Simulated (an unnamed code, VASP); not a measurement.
C: VASP beside the unnamed code

INCAR

```
PREC = Accurate ; ENCUT = 1300
EDIFF = 1E-7 ; ISMEAR = 0
SIGMA = 0.1 ; LREAL = False
LASPH = True ; NELM = 120
ALGO = Normal ; ISIF = 3
LWAVE = False ; LCHARG = False
GGA = PE ; IBRION = 2
NSW = 80 ; EDIFFG = -0.01
GGA_COMPAT = False ; NELMIN = 4
```

The input KPOINTS:

```
regular mesh
0
Gamma
  1 1 1
```

The input POSCAR:

```
C
1.0
    1.2280479700     -2.1270618200      0.0000000000
    1.2280479700      2.1270618200      0.0000000000
    0.0000000000      0.0000000000      7.1732677600
C
4
Direct
    0.0833794600      0.9166205400      0.7531376000
    0.5833794600      0.4166205400      0.2468624000
    0.9166205400      0.0833794600      0.2468624000
    0.4166205400      0.5833794600      0.7531376000
```

Input for the unnamed code:

```yaml
crystal:
  lattice:
    - [1.22804797, -2.12706182, 0.0]
    - [1.22804797, 2.12706182, 0.0]
    - [0.0, 0.0, 7.17326776]
  atoms:
    - { symbol: C, position: [0.08337946, 0.91662054, 0.7531376] }
    - { symbol: C, position: [0.58337946, 0.41662054, 0.2468624] }
    - { symbol: C, position: [0.91662054, 0.08337946, 0.2468624] }
    - { symbol: C, position: [0.41662054, 0.58337946, 0.7531376] }
basis:
  ecutwfc: 420
kpoints:
  mp_grid: { grid: [1, 1, 1] }
hamiltonian:
  xc: pbe
scf:
  occupations: { method: gaussian, width: 0.1 }
output:
  forces: true
  stress: true
  eigenvalues: true
relax:
  adjacent_minimum: "off"
  f_tol: 0.01
  max_steps: 60
  cell: { stress_tol: 0.05 }
```

Alike in both runs: task relaxation of cell and atoms; functional PBE; k mesh 1 × 1 × 1; occupations gaussian, width 0.1 eV; no spin polarisation.

|  | VASP | unnamed code |
| --- | --- | --- |
| version | VASP 6.6.1 | unnamed code |
| potentials or method | VASP PAW PBE potentials, release 64 (C_h), cutoff 1300 eV | scalar-relativistic, plane waves, PAW |
| valence electrons in the cell | 16 | 16 |

VASP gave:

* gap on the k mesh at the Fermi level, each at its own relaxed structure (eV): 5.53
* relaxed volume (Å³/atom): 12.95
* relaxed length of the cell vector where the two differ most in proportion (Å): 9.358

**Question.** Estimate the unnamed code's values.

**Answer.** gap on the k mesh at the Fermi level, each at its own relaxed structure (eV): 5.46; relaxed volume (Å³/atom): 14.30; relaxed length of the cell vector where the two differ most in proportion (Å): 10.325.

One of these differences is far larger than is usual between the two programs; its cause wasn't traced.

The k mesh is coarse, so the values compare programs but aren't converged. Noted on VASP's run: the volume moved by over 15 %.

Run times:

|  | VASP | unnamed code |
| --- | --- | --- |
| wall time | not given | 7.2 s |
| run on | 1 core | 1 thread |
| processor | Intel Xeon 6975P-C (Granite Rapids) | Arm Neoverse V1 |
| launch command | `mpirun -np 1 vasp_gam > vasp.out` | `dft run input.yaml --threads 1 --pin off --max-ram 2560MiB --backend cpu --events-out ev --progress --plain --runs-dir out` |

Each run was timed once on a shared host, so it is rough. The unnamed code's time covers its whole relaxation, of 32 steps. The unnamed code was a development build.
